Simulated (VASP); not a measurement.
# B9HN10 in VASP: a series of runs

Runs on B9HN10. Level: PBEsol. Tasks: single point.

All numbers are computed with VASP 6.6.1; they aren't measurements. Logs are shortened: lines on timing, memory, paths and dates and some standing lists are left out, and cuts for length are marked.

## (1) The cell of the first run

The cell holds a slab with vacuum, 20 atoms: a = 7.530 Å, b = 7.530 Å, c = 13.000 Å, α = 90.00°, β = 90.00°, γ = 120.00°.

## (2) Single point, PBEsol

File INCAR:

```
SYSTEM = B9HN10
  PREC = Accurate
  ENCUT = 520
  EDIFF = 1E-6
  ISMEAR = 0
  SIGMA = 0.05
  LREAL = .FALSE.
  LASPH = .TRUE.
  NELM = 120
  ALGO = Normal
  ISIF = 2
  LWAVE = .FALSE.
  LCHARG = .FALSE.
  GGA = PS
  NBANDS = 55
  GGA_COMPAT = .FALSE.
  NELMDL = -8
```

File KPOINTS:

```
Automatic mesh
0
G
  1 1 1
  0 0 0
```

File POSCAR:

```
B9HN10
1.0
    7.5300000000      0.0000000000      0.0000000000
   -3.7650000000      6.5211710000      0.0000000000
    0.0000000000      0.0000000000     13.0000000000
B N H
9 10 1
Direct
    0.0098655761     -0.0043004546      0.0731052308
    0.0128238585      0.3251882216      0.0790131538
    0.0149166832      0.6724957833      0.1065821538
    0.3421474062     -0.0044289592      0.0715899231
    0.3429351233      0.3300261563      0.0754855385
    0.3431502399      0.6658101743      0.0755498462
    0.6764474981     -0.0036008870      0.0689367692
    0.6694586610      0.3255561003      0.0772972308
    0.6787854852      0.6663531749      0.0760961538
    0.2326880045      0.1089048271      0.0739590769
    0.2323389415      0.4415817343      0.0770019231
    0.2353607074      0.7774045490      0.0777874615
    0.5650471467      0.1078260331      0.0673541538
    0.5659079954      0.4418215685      0.0782104615
    0.5656970996      0.7753041593      0.0703204615
    0.8990984086      0.1074265650      0.0691685385
    0.8941599262      0.4319230396      0.0936105385
    0.8981053705      0.7772683771      0.0801832308
    0.9569459345      0.5356257335      0.2003167692
    0.8205449691      0.5095196860      0.2322778462
```

Potentials or basis: VASP PAW PBE potentials, release 64 (B, N, H).

Launch:

```console
cat potpaw_PBE.64/B/POTCAR potpaw_PBE.64/N/POTCAR potpaw_PBE.64/H/POTCAR > POTCAR
mpirun -np 1 vasp_gam > vasp.out
```

OUTCAR:

```text
SYSTEM = B9HN10
   PREC = Accurate
   ENCUT = 520
   EDIFF = 1E-6
   ISMEAR = 0
   LREAL = .FALSE.
   LASPH = .TRUE.
   NELM = 120
   ISIF = 2
   GGA = PS
   NELMDL = -8

 ion  position               nearest neighbor table
   1  0.010  0.996  0.073-  18 1.43  16 1.45  10 1.45
   2  0.013  0.325  0.079-  16 1.43  11 1.43  17 1.48
   3  0.015  0.672  0.107-  18 1.49  12 1.49  19 1.51  17 1.58
   4  0.342  0.996  0.072-  12 1.43  10 1.45  13 1.45
   5  0.343  0.330  0.075-  10 1.44  11 1.45  14 1.45
   6  0.343  0.666  0.076-  12 1.43  15 1.45  11 1.46
   7  0.676  0.996  0.069-  15 1.44  16 1.45  13 1.45
   8  0.669  0.326  0.077-  13 1.43  14 1.43  17 1.48
   9  0.679  0.666  0.076-  18 1.43  15 1.45  14 1.46
  10  0.233  0.109  0.074-   5 1.44   1 1.45   4 1.45
  11  0.232  0.442  0.077-   2 1.43   5 1.45   6 1.46
  12  0.235  0.777  0.078-   4 1.43   6 1.43   3 1.49
  13  0.565  0.108  0.067-   8 1.43   7 1.45   4 1.45
  14  0.566  0.442  0.078-   8 1.43   5 1.45   9 1.46
  15  0.566  0.775  0.070-   7 1.44   9 1.45   6 1.45
  16  0.899  0.107  0.069-   2 1.43   1 1.45   7 1.45
  17  0.894  0.432  0.094-   8 1.48   2 1.48  19 1.55   3 1.58
  18  0.898  0.777  0.080-   1 1.43   9 1.43   3 1.49
  19  0.957  0.536  0.200-  20 1.03   3 1.51  17 1.55
  20  0.821  0.510  0.232-  19 1.03

  LATTYP: Found a hexagonal cell.
 ALAT       =     7.5300000000
 C/A-ratio  =     1.7264276228

  Lattice vectors:

 A1 = (   7.5300000000,   0.0000000000,   0.0000000000)
 A2 = (  -3.7650000000,   6.5211710000,   0.0000000000)
 A3 = (   0.0000000000,   0.0000000000,  13.0000000000)

Analysis of symmetry for initial positions (statically):
=====================================================================
 Subroutine PRICEL returns:
 Original cell was already a primitive cell.

 Routine SETGRP: Setting up the symmetry group for a
 hexagonal supercell.

 Subroutine GETGRP returns: Found  1 space group operations
 (whereof  1 operations were pure point group operations)
 out of a pool of 24 trial point group operations.

The static configuration has the point symmetry C_1 .

Analysis of symmetry for dynamics (positions and initial velocities):
=====================================================================
 Subroutine PRICEL returns:
 Original cell was already a primitive cell.

 Routine SETGRP: Setting up the symmetry group for a
 hexagonal supercell.

 Subroutine GETGRP returns: Found  1 space group operations
 (whereof  1 operations were pure point group operations)
 out of a pool of 24 trial point group operations.

The dynamic configuration has the point symmetry C_1 .

 Subroutine INISYM returns: Found  1 space group operations
 (whereof  1 operations are pure point group operations),
 and found     1 'primitive' translations

----------------------------------------------------------------------------------------

                                     Primitive cell

  volume of cell :     638.3574

  direct lattice vectors                    reciprocal lattice vectors
     7.530000000  0.000000000  0.000000000     0.132802125  0.076673346  0.000000000
    -3.765000000  6.521171000  0.000000000     0.000000000  0.153346692  0.000000000
     0.000000000  0.000000000 13.000000000     0.000000000  0.000000000  0.076923077

  length of vectors
     7.530000000  7.529999748 13.000000000     0.153346687  0.153346692  0.076923077

  position of ions in fractional coordinates (direct lattice)
     0.009865576  0.995699545  0.073105231
     0.012823858  0.325188222  0.079013154
     0.014916683  0.672495783  0.106582154
     0.342147406  0.995571041  0.071589923
     0.342935123  0.330026156  0.075485538
     0.343150240  0.665810174  0.075549846
[... 12 lines left out ...]
     0.956945934  0.535625733  0.200316769
     0.820544969  0.509519686  0.232277846

  ion indices of the primitive-cell ions
   primitive index   ion index
                 1           1
                 2           2
                 3           3
                 4           4
                 5           5
                 6           6
[... 12 lines left out ...]
                19          19
                20          20

----------------------------------------------------------------------------------------

 KPOINTS: Automatic mesh

Automatic generation of k-mesh.
 Grid dimensions read from file:
 generate k-points for:    1    1    1

 Generating k-lattice:

  Cartesian coordinates                     Fractional coordinates (reciprocal lattice)
     0.132802125  0.076673346  0.000000000     1.000000000  0.000000000  0.000000000
     0.000000000  0.153346692  0.000000000     0.000000000  1.000000000  0.000000000
     0.000000000  0.000000000  0.076923077     0.000000000  0.000000000  1.000000000

  Length of vectors
     0.153346687  0.153346692  0.076923077

  Shift w.r.t. Gamma in fractional coordinates (k-lattice)
     0.000000000  0.000000000  0.000000000

 Subroutine IBZKPT returns following result:
 ===========================================

 Found      1 irreducible k-points:

 Following reciprocal coordinates:
            Coordinates               Weight
  0.000000  0.000000  0.000000      1.000000
   k-points           NKPTS =      1   k-points in BZ     NKDIM =      1   number of bands    NBANDS=     55
   number of dos      NEDOS =    301   number of ions     NIONS =     20
   total plane-waves  NPLWV = 307328
   dimension x,y,z NGX =    56 NGY =   56 NGZ =   98
   dimension x,y,z NGXF=   112 NGYF=  112 NGZF=  196
   ions per type =               9  10   1
   NGX,Y,Z   is equivalent  to a cutoff of  12.36, 12.36, 12.53 a.u.
   NGXF,Y,Z  is equivalent  to a cutoff of  24.73, 24.73, 25.06 a.u.
 SYSTEM =  B9HN10
   PREC   = accura    normal or accurate (medium, high low for compatibility)
   ISTART =      0    job   : 0-new  1-cont  2-samecut
   ICHARG =      2    charge: 1-file 2-atom 10-const
   ISPIN  =      1    spin polarized calculation?
   LNONCOLLINEAR =      F non collinear calculations
   LSORBIT =      F    spin-orbit coupling
   LASPH  =      T    aspherical Exc in radial PAW
   ENCUT  =  520.0 eV  38.22 Ry    6.18 a.u.  14.00 14.00 24.17*2*pi/ulx,y,z
   NELM   =    120;   NELMIN=  2; NELMDL= -8     # of ELM steps
   EDIFF  = 0.1E-05   stopping-criterion for ELM
   LREAL  =      F    real-space projection
   EDIFFG = 0.1E-04   stopping-criterion for IOM
   NSW    =      0    number of steps for IOM
   IBRION =     -1    ionic relax: 0-MD 1-quasi-New 2-CG
   NFREE  =      0    steps in history (QN), initial steepest desc. (CG)
   ISIF   =      2    stress and relaxation
   ISYM   =      2    0-nonsym 1-usesym 2-fastsym
   POTIM  = 0.5000    time-step for ionic-motion
   TEBEG  =    0.0;   TEEND  =   0.0 temperature during run
   PSTRESS=    0.0 pullay stress
   NELECT =      78.0000    total number of electrons
   NUPDOWN=      -1.0000    fix difference up-down
   EMIN   =  10.00;   EMAX   =-10.00  energy-range for DOS
   EFERMI =   0.00;   METHOD = LEGACY
   ISMEAR =     0;   SIGMA  =   0.05  broadening in eV -4-tet -1-fermi 0-gaus
   EFERMI_NEDOS =   21; number of points for ismear=-14 and -15
   IALGO  =     38    algorithm
   IMIX   =      4    mixing-type and parameters
     AMIX     =   0.40;   BMIX     =  1.00
     AMIX_MAG =   1.60;   BMIX_MAG =  1.00
  volume/ion in A,a.u.               =      31.92       215.39
  Fermi-wavevector in a.u.,A,eV,Ry     =   0.812366  1.535149  8.979008  0.659938
  Thomas-Fermi vector in A             =   1.921895
   LORBIT       =      0    0 simple, 1 ext, 2 COOP (PROOUT), +10 PAW based schemes
   GGA     = PS    functional components
   LHFCALC =     F    Hartree Fock is set to
   AEXX    =    0.0000 exact exchange contribution
   IVDW    =     0    specifies the selected vdW correction
   LEPSILON=     F    determine dielectric tensor
   LRPA    =     F    only Hartree local field effects (RPA)
 non-spin polarized calculation
 Gauss-broadening in eV      SIGMA  =   0.05
  energy-cutoff  :      520.00
  volume of cell :      638.36
 maximum number of plane-waves:      8524
   NGX = 29   NGY = 29   NGZ = 49

 number of electron      78.0000002 magnetization

 Free energy of the ion-electron system (eV)
  ---------------------------------------------------
  ext. energy  EPLUGINS =         0.00000000
  ---------------------------------------------------
  free energy    TOTEN  =      -173.07484838 eV

  energy without entropy =     -173.07484838  energy(sigma->0) =     -173.07484838

 E-fermi :  -3.0600     XC(G=0):  -3.4439

 val. band max:       -3.3801649477   @ k =   0.0000   0.0000   0.0000
 cond. band min:       0.4362698226   @ k =   0.0000   0.0000   0.0000
 fundamental gap:      3.8164347702
 Fermi energy:        -3.0600089396

 k-point     1 :       0.0000    0.0000    0.0000
  band No.  band energies     occupation
      1     -22.7929      2.00000
      2     -20.9515      2.00000
      3     -19.5739      2.00000
      4     -19.5281      2.00000
      5     -19.4107      2.00000
      6     -19.3158      2.00000
[... 43 lines left out ...]
     50       3.4363      0.00000
     51       3.8848      0.00000
 [bands above 51 left out]

------------------------ aborting loop because EDIFF is reached ----------------------------------------

  FORCE on cell =-STRESS in cart. coord.  units (eV):
  Direction    XX          YY          ZZ          XY          YZ          ZX
  --------------------------------------------------------------------------------------
  -------------------------------------------------------------------------------------
  Total        1.3050592      0.2769517     -0.0500746     -0.2379123      0.2116052     -0.0283533
  in kB        3.2754946      0.6951054     -0.1256793     -0.5971226      0.5310959     -0.0711625
  external PRESSURE =       1.2816402 kB  Pullay stress =       0.0000000 kB

 VOLUME and BASIS-vectors are now :
 -----------------------------------------------------------------------------
  energy-cutoff  :      520.00
  volume of cell :      638.36
      direct lattice vectors                 reciprocal lattice vectors
     7.530000000  0.000000000  0.000000000     0.132802125  0.076673346  0.000000000
    -3.765000000  6.521171000  0.000000000     0.000000000  0.153346692  0.000000000
     0.000000000  0.000000000 13.000000000     0.000000000  0.000000000  0.076923077

 POSITION                                       TOTAL-FORCE (eV/Angst)
 -----------------------------------------------------------------------------------
     -3.67452      6.49313      0.95037         0.023404     -0.032738      0.003328
     -1.12777      2.12061      1.02717        -0.023552     -0.013115      0.020202
     -2.41962      4.38546      1.38557         0.010265      0.051602     -0.016828
     -1.17195      6.49229      0.93067        -0.029119     -0.036408     -0.001484
      1.33975      2.15216      0.98131        -0.015362     -0.119176     -0.051586
      0.07715      4.34186      0.98215        -0.039279     -0.126213     -0.016488
[... 12 lines left out ...]
      5.18917      3.49291      2.60412        -0.039361      0.115171      0.005039
      4.26036      3.32267      3.01961         0.013091      0.029283      0.013258
 -----------------------------------------------------------------------------------
    total drift:                               -0.000736     -0.000772      0.000154

  FREE ENERGIE OF THE ION-ELECTRON SYSTEM (eV)
  ---------------------------------------------------
  free  energy   TOTEN  =      -173.0748483802 eV

  energy  without entropy=     -173.0748483802  energy(sigma->0) =     -173.07484838
```

Wall time 61 s (1 thread of Intel Xeon 6975P-C (Granite Rapids), shared host); peak memory 0.65 GiB.

What came out:

- Free energy: -173.0748 eV
- Largest force: 0.329 eV/Å

Forces in eV/Å, atoms in the order of the input:
```
B    0.023 -0.033  0.003
B   -0.024 -0.013  0.020
B    0.010  0.052 -0.017
B   -0.029 -0.036 -0.001
B   -0.015 -0.119 -0.052
B   -0.039 -0.126 -0.016
B    0.010 -0.024 -0.074
B    0.008 -0.033  0.032
B    0.040 -0.114  0.011
N    0.007  0.145 -0.021
N   -0.093  0.119 -0.019
N   -0.008 -0.045  0.189
N    0.111  0.017 -0.225
N    0.107  0.130 -0.029
N    0.000  0.149 -0.074
N   -0.119  0.011 -0.213
N    0.040 -0.175  0.276
N   -0.003 -0.049  0.192
N   -0.039  0.115  0.005
H    0.013  0.029  0.013
```

Levels at points of the mesh, in eV from the Fermi level:
```
           k point  band 35  band 36  band 37  band 38  band 39  band 40  band 41  band 42  band 43  band 44
(0.00, 0.00, 0.00)    -2.13    -2.03    -1.44    -0.61    -0.32     3.50     3.84     4.18     4.88     5.40
```

Caveat: the k points lie up to 0.96 Å⁻¹ apart; the PAW data sets were made with another functional, which shifts forces and pressure a little.

## (3) Single point, PBEsol

File INCAR:

```
SYSTEM = B9HN10
PREC = Accurate
ENCUT = 520
EDIFF = 1E-6
ISMEAR = 0
SIGMA = 0.05
LREAL = .FALSE.
LASPH = .TRUE.
NELM = 120
ALGO = Normal
ISIF = 2
LWAVE = .FALSE.
LCHARG = .TRUE.
GGA = PS
LELF = .TRUE.
LVHAR = .TRUE.
NBANDS = 55
GGA_COMPAT = .FALSE.
NELMDL = -8
```

KPOINTS is that of step 2.

File POSCAR:

```
B9HN10
1.0
    7.5300000000      0.0000000000      0.0000000000
   -3.7650000000      6.5211710000      0.0000000000
    0.0000000000      0.0000000000     13.0000000000
B N H
9 10 1
Direct
    0.0059581457      0.0038209395      0.0880734615
    0.0121205925      0.3406584492      0.1023783077
    0.0085551336      0.6716513031      0.0881620000
    0.3375132902      0.0017665539      0.0744530769
    0.3373017161      0.3367704972      0.0711071538
    0.3424471519      0.6708828828      0.0746268462
    0.6771515494      0.0052093405      0.0779290769
    0.6613917711      0.3317312182      0.0619337692
    0.6753987366      0.6719632103      0.0720253846
    0.2286615382      0.1145018280      0.0785140769
    0.2333709868      0.4501387864      0.0796456923
    0.2301432328      0.7813366648      0.0786002308
    0.5618399893      0.1139105231      0.0689690769
    0.5607086479      0.4489554100      0.0596919231
    0.5657626075      0.7833685085      0.0708563077
    0.8957347053      0.1141934478      0.0934186923
    0.8887151560      0.4478531540      0.0673024615
    0.8954862341      0.7806433844      0.0872128462
    0.9495903313      0.4502114728      0.1822128462
    0.8161339201      0.3601005096      0.2223102308
```

Potentials or basis: VASP PAW PBE potentials, release 64 (B, N, H).

Launch:

```console
cat potpaw_PBE.64/B/POTCAR potpaw_PBE.64/N/POTCAR potpaw_PBE.64/H/POTCAR > POTCAR
mpirun -np 1 vasp_gam > vasp.out
```

OUTCAR:

```text
SYSTEM = B9HN10
   PREC = Accurate
   ENCUT = 520
   EDIFF = 1E-6
   ISMEAR = 0
   LREAL = .FALSE.
   LASPH = .TRUE.
   NELM = 120
   ISIF = 2
   GGA = PS
   NELMDL = -8

 ion  position               nearest neighbor table
   1  0.006  0.004  0.088-  16 1.44  18 1.46  10 1.46
   2  0.012  0.341  0.102-  11 1.47  16 1.48  19 1.54  17 1.57
   3  0.009  0.672  0.088-  18 1.45  12 1.45  17 1.49  19 1.93
   4  0.338  0.002  0.074-  12 1.44  10 1.45  13 1.46
   5  0.337  0.337  0.071-  11 1.42  10 1.45  14 1.46
   6  0.342  0.671  0.075-  11 1.44  12 1.45  15 1.46
   7  0.677  0.005  0.078-  16 1.44  15 1.45  13 1.47
[... 278 lines left out ...]
  Total        0.5203488     -0.3527278      0.1518861      0.4278528     -0.0044163     -0.1945160
  in kB        1.3059942     -0.8852917      0.3812103      1.0738436     -0.0110842     -0.4882048
  external PRESSURE =       0.2673043 kB  Pullay stress =       0.0000000 kB

 VOLUME and BASIS-vectors are now :
 -----------------------------------------------------------------------------
  energy-cutoff  :      520.00
  volume of cell :      638.36
      direct lattice vectors                 reciprocal lattice vectors
     7.530000000  0.000000000  0.000000000     0.132802125  0.076673346  0.000000000
    -3.765000000  6.521171000  0.000000000     0.000000000  0.153346692  0.000000000
     0.000000000  0.000000000 13.000000000     0.000000000  0.000000000  0.076923077

 POSITION                                       TOTAL-FORCE (eV/Angst)
 -----------------------------------------------------------------------------------
      0.03048      0.02492      1.14495         0.078923      0.014546     -0.003125
     -1.19131      2.22149      1.33092        -0.112729     -0.097467     -0.081071
     -2.46435      4.37995      1.14611        -0.183892      0.228048     -0.381672
      2.53482      0.01152      0.96789         0.067181      0.012751     -0.008082
      1.27194      2.19614      0.92439         0.143719      0.106489     -0.005347
      0.05275      4.37494      0.97015        -0.022846     -0.029378      0.002994
[... 12 lines left out ...]
      5.45537      2.93591      2.36877         0.059372     -0.016913      0.363964
      4.78971      2.34828      2.89003        -0.062920      0.024702     -0.000433
 -----------------------------------------------------------------------------------
    total drift:                               -0.000028     -0.000261      0.000291

  FREE ENERGIE OF THE ION-ELECTRON SYSTEM (eV)
  ---------------------------------------------------
  free  energy   TOTEN  =      -172.6931953859 eV

  energy  without entropy=     -172.6931953859  energy(sigma->0) =     -172.69319539
```

Run time: 71 s. Hardware: 1 thread of Intel Xeon 6975P-C (Granite Rapids), shared host; peak memory 0.65 GiB.

What came out:

* Free energy: -172.6932 eV
* Largest force: 0.481 eV/Å

Forces on the atoms (eV/Å):
```
B    0.079  0.015 -0.003
B   -0.113 -0.097 -0.081
B   -0.184  0.228 -0.382
B    0.067  0.013 -0.008
B    0.144  0.106 -0.005
B   -0.023 -0.029  0.003
B   -0.012  0.026 -0.006
B    0.100  0.148 -0.057
B    0.055 -0.061  0.007
N    0.046 -0.072  0.000
N   -0.010  0.163  0.042
N    0.182 -0.006  0.010
N   -0.043 -0.054 -0.051
N   -0.012 -0.101 -0.067
N   -0.034 -0.003 -0.018
N   -0.181 -0.141 -0.025
N    0.123 -0.079  0.434
N   -0.179 -0.064 -0.155
N    0.059 -0.017  0.364
H   -0.063  0.025  0.000
```

Caveat: the k points lie up to 0.96 Å⁻¹ apart; the PAW data sets were made with another functional, which shifts forces and pressure a little.

[end of part 1 of 2]
